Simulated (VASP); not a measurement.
# Al14GeN16 (a cell with a defect) in VASP: further runs, part 2 of 2

VASP 6.6.1.

## 4. Single point, LDA

INCAR reads:

```
  PREC = Accurate
  ENCUT = 520
  EDIFF = 1E-6
  ISMEAR = -1
  SIGMA = 0.01
  LREAL = Auto
  LASPH = True
  NELM = 120
  ALGO = Normal
  ISIF = 2
  LWAVE = False
  LCHARG = False
  GGA = CA
  NELECT = 138.0
  NBANDS = 89
  GGA_COMPAT = False
```

KPOINTS reads:

```
Automatic mesh
0
Gamma
  1 1 1
  0.25 0.25 0.25
```

POSCAR reads:

```
Al14GeN16
1.0
    6.2595139100      0.0000000600      0.0000000000
   -3.1297570100      5.4208980300      0.0000000000
    0.0000000000      0.0000000000     10.0348065900
Ge N Al
1 16 14
Direct
    0.1688548800      0.3310601900      0.4887459300
    0.3317679600      0.1680788200      0.4568256200
    0.1635080000      0.3365540800      0.1866509000
    0.3309937300      0.1687781500      0.9306081900
    0.1652034200      0.3349375500      0.6843795200
    0.3340618100      0.6689199100      0.4364149800
    0.1607723200      0.8193781200      0.1860045700
    0.3329124100      0.6687756800      0.9345949900
    0.1656215900      0.8271564000      0.6846556600
    0.8311897900      0.1658849600      0.4363816100
    0.6803989200      0.3389629800      0.1859408300
    0.8310484600      0.1668439700      0.9345894900
    0.6726452600      0.3340810200      0.6846996100
    0.8314764400      0.6680441800      0.4372288000
    0.6676579900      0.8322746400      0.1860745600
    0.8310896000      0.6687148100      0.9344717100
    0.6679893500      0.8319774400      0.6844467400
    0.3348320100      0.1650161900      0.7423413100
    0.1682944900      0.3316004500      1.0064380300
    0.3253742900      0.6625057400      0.2357323300
    0.1642284300      0.8360595100      0.4912661400
    0.3332966500      0.6689738800      0.7489064300
    0.1682446300      0.8386383500      1.0063170800
    0.8375347300      0.1746111000      0.2356922600
    0.6637659200      0.3355330000      0.4913063200
    0.8310976100      0.1666904700      0.7489224800
    0.6612641100      0.3316260400      1.0062810100
    0.8372659200      0.6624143900      0.2390142900
    0.6692312300      0.8307244000      0.4949967300
    0.8345290000      0.6653341400      0.7484288000
    0.6664742300      0.8333793400      0.9984081300
```

Potentials or basis: VASP PAW LDA potentials, release 64 (Ge_d, N, Al).

Run with:

```
$ cat potpaw_LDA.64/Ge_d/POTCAR potpaw_LDA.64/N/POTCAR potpaw_LDA.64/Al/POTCAR > POTCAR
$ mpirun -np 1 vasp_std > vasp.out
```

Wall time 11 min (1 thread of Intel Xeon (Emerald Rapids), shared host); peak memory 0.41 GiB.

Results (log left out):

```
Free energy   : -238.2072 eV
Largest force : 0.459 eV/Å
```

Forces on the atoms (eV/Å):
```
Ge  -0.033  0.029  0.036
N    0.083 -0.050  0.188
N   -0.394  0.224 -0.070
N    0.168 -0.093 -0.029
N   -0.173  0.090 -0.080
N    0.095 -0.282  0.094
N   -0.149 -0.140 -0.143
N    0.156 -0.070 -0.006
N   -0.178  0.116 -0.016
N    0.274  0.056  0.097
N    0.050  0.199 -0.138
N    0.141 -0.092 -0.003
N   -0.187  0.107 -0.020
N    0.210 -0.104 -0.071
N   -0.142  0.082 -0.058
N    0.133 -0.075 -0.003
N   -0.149  0.087  0.007
Al   0.113 -0.066  0.015
Al  -0.054  0.030  0.031
Al   0.127 -0.125  0.030
Al  -0.118  0.046 -0.005
Al   0.089 -0.066  0.010
Al  -0.117  0.038  0.019
Al   0.171 -0.050  0.031
Al  -0.097  0.071 -0.003
Al   0.101 -0.047  0.008
Al  -0.095  0.077  0.014
Al   0.100 -0.055  0.042
Al  -0.156  0.087 -0.007
Al   0.107 -0.067  0.012
Al  -0.076  0.042  0.017
```

Levels at points of the mesh, in eV from the Fermi level:
| k point | band 67 | band 68 | band 69 | band 70 | band 71 | band 72 |
| --- | --- | --- | --- | --- | --- | --- |
| (0.25, 0.25, 0.25) | -1.86 | -0.94 | -0.36 | 2.76 | 3.03 | 3.45 |

Caveat: the k points lie up to 0.58 Å⁻¹ apart; the cell carries a net charge on a neutralising background, which shifts energy and pressure; the cell is charged against a uniform background, so pressure and absolute levels hang on convention.

## 5. Single point, LDA

INCAR reads:

```
SYSTEM = Al14GeN16
PREC = Accurate ; ENCUT = 520
EDIFF = 1E-6 ; ISMEAR = -1
SIGMA = 0.01 ; LREAL = Auto
LASPH = .True. ; NELM = 120
ALGO = Normal ; ISIF = 2
LWAVE = .False. ; LCHARG = .False.
NBANDS = 89 ; NELECT = 138.0
GGA_COMPAT = .False.
```

KPOINTS is that of step 4.

POSCAR reads:

```
Al14GeN16
1.0
    6.2595139100      0.0000000600      0.0000000000
   -3.1297570100      5.4208980300      0.0000000000
    0.0000000000      0.0000000000     10.0348065900
Ge N Al
1 16 14
Direct
    0.2646366900      0.2574307900      0.3277716000
    0.3560477100      0.1403600800      0.4618420200
    0.1458154700      0.3541874900      0.1845700400
    0.3309253000      0.1677314200      0.9367880300
    0.1687599700      0.3303028400      0.7120546700
    0.3498285700      0.6528292500      0.4255448700
    0.1520586800      0.8471273000      0.1906263500
    0.3294628900      0.6769541700      0.9437386500
    0.1699599900      0.8220215900      0.6890389300
    0.8403075800      0.1492674000      0.4279336100
    0.6506496700      0.3481432700      0.1926921600
    0.8226107700      0.1712252100      0.9439994200
    0.6757871200      0.3287806400      0.6898730600
    0.8409710900      0.6571910000      0.4408404100
    0.6614012100      0.8407834000      0.1846772500
    0.8277674800      0.6708199300      0.9378110500
    0.6697772700      0.8292643200      0.6901185100
    0.3329138600      0.1652136100      0.7397585300
    0.1645515900      0.3348427900      0.9899584300
    0.3304771500      0.7019428700      0.2441997800
    0.1742872600      0.8004475000      0.4983397200
    0.3328601800      0.6576563800      0.7511801700
    0.1625972300      0.8434954300      1.0052011300
    0.8009054200      0.1709446400      0.2469311600
    0.6955980200      0.3235532100      0.4997417300
    0.8412962400      0.1666713100      0.7509630000
    0.6546808500      0.3364714100      1.0059559100
    0.8287923500      0.6749120800      0.2496460000
    0.6749844300      0.8262834500      0.4959031900
    0.8357283700      0.6629708400      0.7482474700
    0.6629866200      0.8377126100      0.9985702500
```

Run with:

```
$ cat potpaw_LDA.64/Ge_d/POTCAR potpaw_LDA.64/N/POTCAR potpaw_LDA.64/Al/POTCAR > POTCAR
$ mpirun -np 1 vasp_std > vasp.out
```

It took 9.6 min on 1 thread of Intel Xeon 8481C, shared host; peak memory 0.41 GiB.

It converged, with:

```
Free energy   : -236.6339 eV
Largest force : 0.470 eV/Å
```

Forces in eV/Å, atoms in the order of the input:
```
Ge   0.032 -0.081  0.093
N    0.183 -0.093 -0.423
N   -0.133  0.111  0.316
N    0.188 -0.099  0.100
N   -0.233  0.127  0.209
N    0.095  0.149 -0.101
N   -0.130 -0.122 -0.065
N    0.188 -0.117 -0.065
N   -0.156  0.090  0.042
N   -0.092 -0.104 -0.080
N    0.022  0.195 -0.045
N    0.194 -0.122 -0.067
N   -0.160  0.114  0.028
N    0.121 -0.080 -0.163
N   -0.143  0.070 -0.011
N    0.161 -0.076  0.058
N   -0.165  0.093 -0.117
Al   0.129 -0.071  0.022
Al  -0.132  0.075  0.005
Al   0.100 -0.096  0.094
Al  -0.083  0.097  0.020
Al   0.083 -0.101 -0.020
Al  -0.102  0.092 -0.025
Al   0.135 -0.045  0.086
Al  -0.098  0.020  0.024
Al   0.129 -0.026 -0.007
Al  -0.131  0.036 -0.036
Al   0.081 -0.057  0.069
Al  -0.108  0.038  0.012
Al   0.145 -0.090  0.009
Al  -0.123  0.071  0.039
```

Levels at points of the mesh, in eV from the Fermi level:
```tsv
k point	band 65	band 66	band 67	band 68	band 69	band 70	band 71	band 72	band 73	band 74
(0.25, 0.25, 0.25)	-1.58	-1.49	-1.36	-0.78	-0.34	2.16	2.97	4.43	4.67	4.79
```

Caveat: the k points lie up to 0.58 Å⁻¹ apart; the cell carries a net charge on a neutralising background, which shifts energy and pressure; the cell is charged against a uniform background, so pressure and absolute levels hang on convention.
